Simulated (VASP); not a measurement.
# Ir (Fm-3m) in VASP: further runs

The runs below take Ir through single point, relaxation of cell and atoms, with PBE.

All numbers are computed with VASP 6.6.1; they aren't measurements. Logs are shortened: lines on timing, memory, paths and dates and some standing lists are left out, and cuts for length are marked.

## (1) The cell of the first run

It takes space group Fm-3m (No. 225, cubic). The conventional cell has a = 3.870 Å, b = 3.870 Å, c = 3.870 Å, α = 90.00°, β = 90.00°, γ = 90.00°. Ir (site symmetry m-3m) has 12 Ir at 2.74 Å within 3.6 Å.

## (2) Single point, PBE

Contents of INCAR:

```
SYSTEM = Ir
ALGO = Normal
EDIFF = 1E-6
ENCUT = 500
GGA = PE
GGA_COMPAT = .False.
ISIF = 2
ISMEAR = 1
LASPH = .True.
LCHARG = .False.
LREAL = .False.
LWAVE = .False.
NBANDS = 10
NELM = 120
PREC = Accurate
SIGMA = 0.15
```

Contents of KPOINTS:

```
k-points
0
Gamma
  15 15 15
  0 0 0
```

Contents of POSCAR:

```
Ir
1.0
    0.0000000000      1.9351723294      1.9351723294
    1.9351723294      0.0000000000      1.9351723294
    1.9351723294      1.9351723294      0.0000000000
Ir
1
Direct
    0.0000000000      0.0000000000      0.0000000000
```

Potentials or basis: VASP PAW PBE potentials, release 64 (Ir).

The run is started by

```console
$ cat potpaw_PBE.64/Ir/POTCAR > POTCAR
$ mpirun -np 1 vasp_std > vasp.out
```

OUTCAR:

```text
SYSTEM = Ir
   EDIFF = 1E-6
   ENCUT = 500
   GGA = PE
   ISIF = 2
   ISMEAR = 1
   LASPH = .True.
   LREAL = .False.
   NELM = 120
   PREC = Accurate

 ion  position               nearest neighbor table
   1  0.000  0.000  0.000-

  LATTYP: Found a face centered cubic cell.
 ALAT       =     3.8703446588

  Lattice vectors:

 A1 = (   0.0000000000,   1.9351723294,   1.9351723294)
 A2 = (   1.9351723294,   0.0000000000,   1.9351723294)
 A3 = (   1.9351723294,   1.9351723294,   0.0000000000)

Analysis of symmetry for initial positions (statically):
=====================================================================
 Subroutine PRICEL returns:
 Original cell was already a primitive cell.

 Routine SETGRP: Setting up the symmetry group for a
 face centered cubic supercell.

 Subroutine GETGRP returns: Found 48 space group operations
 (whereof 48 operations were pure point group operations)
 out of a pool of 48 trial point group operations.

The static configuration has the point symmetry O_h .

Analysis of symmetry for dynamics (positions and initial velocities):
=====================================================================
 Subroutine PRICEL returns:
 Original cell was already a primitive cell.

 Routine SETGRP: Setting up the symmetry group for a
 face centered cubic supercell.

 Subroutine GETGRP returns: Found 48 space group operations
 (whereof 48 operations were pure point group operations)
 out of a pool of 48 trial point group operations.

The dynamic configuration has the point symmetry O_h .

 Subroutine INISYM returns: Found 48 space group operations
 (whereof 48 operations are pure point group operations),
 and found     1 'primitive' translations

----------------------------------------------------------------------------------------

                                     Primitive cell

  volume of cell :      14.4940

  direct lattice vectors                    reciprocal lattice vectors
     0.000000000  1.935172329  1.935172329    -0.258374922  0.258374922  0.258374922
     1.935172329  0.000000000  1.935172329     0.258374922 -0.258374922  0.258374922
     1.935172329  1.935172329  0.000000000     0.258374922  0.258374922 -0.258374922

  length of vectors
     2.736746954  2.736746954  2.736746954     0.447518493  0.447518493  0.447518493

  position of ions in fractional coordinates (direct lattice)
     0.000000000  0.000000000  0.000000000

  ion indices of the primitive-cell ions
   primitive index   ion index
                 1           1

----------------------------------------------------------------------------------------

 KPOINTS: k-points

Automatic generation of k-mesh.
 Grid dimensions read from file:
 generate k-points for:   15   15   15

 Generating k-lattice:

  Cartesian coordinates                     Fractional coordinates (reciprocal lattice)
    -0.017224995  0.017224995  0.017224995     0.066666667  0.000000000  0.000000000
     0.017224995 -0.017224995  0.017224995     0.000000000  0.066666667  0.000000000
     0.017224995  0.017224995 -0.017224995     0.000000000  0.000000000  0.066666667

  Length of vectors
     0.029834566  0.029834566  0.029834566

  Shift w.r.t. Gamma in fractional coordinates (k-lattice)
     0.000000000  0.000000000  0.000000000

 Subroutine IBZKPT returns following result:
 ===========================================

 Found    120 irreducible k-points:

 Following reciprocal coordinates:
            Coordinates               Weight
  0.000000  0.000000  0.000000      1.000000
  0.066667  0.000000  0.000000      8.000000
  0.133333  0.000000  0.000000      8.000000
  0.200000  0.000000  0.000000      8.000000
  0.266667  0.000000  0.000000      8.000000
  0.333333  0.000000  0.000000      8.000000
[... 16 lines left out ...]
  0.133333  0.133333  0.000000      6.000000
  0.200000  0.133333  0.000000     24.000000
 [... further k-points ...]
   k-points           NKPTS =    120   k-points in BZ     NKDIM =    120   number of bands    NBANDS=     10
   number of dos      NEDOS =    301   number of ions     NIONS =      1
   total plane-waves  NPLWV =   8000
   dimension x,y,z NGX =    20 NGY =   20 NGZ =   20
   dimension x,y,z NGXF=    40 NGYF=   40 NGZF=   40
   ions per type =               1
   NGX,Y,Z   is equivalent  to a cutoff of  12.15, 12.15, 12.15 a.u.
   NGXF,Y,Z  is equivalent  to a cutoff of  24.30, 24.30, 24.30 a.u.
 SYSTEM =  Ir
   PREC   = accura    normal or accurate (medium, high low for compatibility)
   ISTART =      0    job   : 0-new  1-cont  2-samecut
   ICHARG =      2    charge: 1-file 2-atom 10-const
   ISPIN  =      1    spin polarized calculation?
   LNONCOLLINEAR =      F non collinear calculations
   LSORBIT =      F    spin-orbit coupling
   LASPH  =      T    aspherical Exc in radial PAW
   ENCUT  =  500.0 eV  36.75 Ry    6.06 a.u.   4.99  4.99  4.99*2*pi/ulx,y,z
   NELM   =    120;   NELMIN=  2; NELMDL= -5     # of ELM steps
   EDIFF  = 0.1E-05   stopping-criterion for ELM
   LREAL  =      F    real-space projection
   EDIFFG = 0.1E-04   stopping-criterion for IOM
   NSW    =      0    number of steps for IOM
   IBRION =     -1    ionic relax: 0-MD 1-quasi-New 2-CG
   NFREE  =      0    steps in history (QN), initial steepest desc. (CG)
   ISIF   =      2    stress and relaxation
   ISYM   =      2    0-nonsym 1-usesym 2-fastsym
   POTIM  = 0.5000    time-step for ionic-motion
   TEBEG  =    0.0;   TEEND  =   0.0 temperature during run
   PSTRESS=    0.0 pullay stress
   NELECT =       9.0000    total number of electrons
   NUPDOWN=      -1.0000    fix difference up-down
   EMIN   =  10.00;   EMAX   =-10.00  energy-range for DOS
   EFERMI =   0.00;   METHOD = LEGACY
   ISMEAR =     1;   SIGMA  =   0.15  broadening in eV -4-tet -1-fermi 0-gaus
   EFERMI_NEDOS =   21; number of points for ismear=-14 and -15
   IALGO  =     38    algorithm
   IMIX   =      4    mixing-type and parameters
     AMIX     =   0.40;   BMIX     =  1.00
     AMIX_MAG =   1.60;   BMIX_MAG =  1.00
  volume/ion in A,a.u.               =      14.49        97.81
  Fermi-wavevector in a.u.,A,eV,Ry     =   1.396666  2.639317 26.540573  1.950677
  Thomas-Fermi vector in A             =   2.519998
   LORBIT       =      0    0 simple, 1 ext, 2 COOP (PROOUT), +10 PAW based schemes
   GGA     = PE    functional components
   LHFCALC =     F    Hartree Fock is set to
   AEXX    =    0.0000 exact exchange contribution
   IVDW    =     0    specifies the selected vdW correction
   LEPSILON=     F    determine dielectric tensor
   LRPA    =     F    only Hartree local field effects (RPA)
 non-spin polarized calculation
 Methfessel and Paxton  Order N= 1 SIGMA  =   0.15
  energy-cutoff  :      500.00
  volume of cell :       14.49
 maximum number of plane-waves:       378
   NGX =  9   NGY =  9   NGZ =  9

 number of electron       9.0000000 magnetization

 Free energy of the ion-electron system (eV)
  ---------------------------------------------------
  ext. energy  EPLUGINS =         0.00000000
  ---------------------------------------------------
  free energy    TOTEN  =        -8.85498401 eV

  energy without entropy =       -8.85413518  energy(sigma->0) =       -8.85470107

 E-fermi :  10.0474     XC(G=0): -13.8447

 val. band max:       10.0420559993   @ k =  -0.3333   0.2667   0.0667
 cond. band min:      10.0637876345   @ k =  -0.3333   0.2000   0.0667
 fundamental gap:      0.0217316352
 Fermi energy:        10.0474317163

 k-point     1 :       0.0000    0.0000    0.0000
  band No.  band energies     occupation
      1      -0.8695      2.00000
      2       6.2438      2.00000
      3       6.2438      2.00000
      4       6.2438      2.00000
      5       8.8306      2.00000
      6       8.8306      2.00000
      7      24.3614      0.00000
      8      29.8045      0.00000
      9      29.8045      0.00000
     10      29.8045      0.00000

 k-point     2 :       0.0667    0.0000    0.0000
  band No.  band energies     occupation
      1      -0.6771      2.00000
      2       6.1434      2.00000
      3       6.3263      2.00000
      4       6.3263      2.00000
      5       8.7788      2.00000
      6       8.7788      2.00000
      7      24.6889      0.00000
      8      28.8020      0.00000
      9      30.1174      0.00000
     10      30.1174      0.00000

 k-point     3 :       0.1333    0.0000    0.0000
  band No.  band energies     occupation
      1      -0.1284      2.00000
      2       5.9043      2.00000
      3       6.5261      2.00000
      4       6.5261      2.00000
      5       8.6875      2.00000
      6       8.6875      2.00000
      7      25.5435      0.00000
      8      26.9986      0.00000
      9      31.0132      0.00000
     10      31.0132      0.00000

 k-point     4 :       0.2000    0.0000    0.0000
  band No.  band energies     occupation
      1       0.6717      2.00000
      2       5.7027      2.00000
      3       6.6856      2.00000
      4       6.6856      2.00000
      5       8.7482      2.00000
      6       8.7482      2.00000
      7      25.0868      0.00000
      8      26.5133      0.00000
      9      32.3562      0.00000
     10      32.3562      0.00000
[... 222 lines left out ...]
 k-point    22 :      -0.0667    0.0667    0.0000
  band No.  band energies     occupation
      1      -0.3644      2.00000
      2       5.9635      2.00000
      3       6.4421      2.00000
      4       6.4946      2.00000
      5       8.5552      2.00000
      6       8.8647      2.00000
      7      25.2032      0.00000
      8      27.9280      0.00000
      9      29.9658      0.00000
     10      30.9283      0.00000

 k-point    23 :       0.1333    0.1333    0.0000
  band No.  band energies     occupation
      1       0.1251      2.00000
      2       5.5406      2.00000
      3       6.8134      2.00000
      4       6.8134      2.00000
      5       8.0295      2.00000
      6       9.1221      2.00000
      7      26.0368      0.00000
      8      28.1290      0.00000
      9      29.9371      0.00000
     10      29.9371      0.00000

 k-point    24 :       0.2000    0.1333    0.0000
  band No.  band energies     occupation
      1       0.7425      2.00000
      2       5.2345      2.00000
      3       6.9997      2.00000
      4       7.0931      2.00000
      5       7.8603      2.00000
      6       9.2803      2.00000
      7      26.9624      0.00000
      8      26.9694      0.00000
      9      29.9668      0.00000
     10      30.5068      0.00000

 [... further k-points ...]
[... 5 lines left out ...]
  --------------------------------------------------------------------------------------
  -------------------------------------------------------------------------------------
  Total        0.0360668      0.0360668      0.0360668     -0.0000000      0.0000000     -0.0000000
  in kB        3.9868461      3.9868461      3.9868461     -0.0000000      0.0000000     -0.0000000
  external PRESSURE =       3.9868461 kB  Pullay stress =       0.0000000 kB

 VOLUME and BASIS-vectors are now :
 -----------------------------------------------------------------------------
  energy-cutoff  :      500.00
  volume of cell :       14.49
      direct lattice vectors                 reciprocal lattice vectors
     0.000000000  1.935172329  1.935172329    -0.258374922  0.258374922  0.258374922
     1.935172329  0.000000000  1.935172329     0.258374922 -0.258374922  0.258374922
     1.935172329  1.935172329  0.000000000     0.258374922  0.258374922 -0.258374922

 POSITION                                       TOTAL-FORCE (eV/Angst)
 -----------------------------------------------------------------------------------
      0.00000      0.00000      0.00000        -0.000000     -0.000000      0.000000
 -----------------------------------------------------------------------------------
    total drift:                                0.000000      0.000000      0.000000

  FREE ENERGIE OF THE ION-ELECTRON SYSTEM (eV)
  ---------------------------------------------------
  free  energy   TOTEN  =        -8.8549840127 eV

  energy  without entropy=       -8.8541351788  energy(sigma->0) =       -8.85470107
```

Wall time 24 s (1 thread of Intel Xeon 8259CL, shared host); peak memory 0.14 GiB.

Results:

```yaml
Free_energy: -8.8550 eV
Pressure: 0.4 GPa
Band_gap_on_the_k_mesh: zero (an odd number of electrons rules out a gap without spin polarisation)
```

Caveat: spin-orbit coupling is left out, which moves the levels of the heavy elements.

(Part 1 of 2 ends here.)

The gap in the log of VASP goes by the Fermi energy; the results here count the filled bands.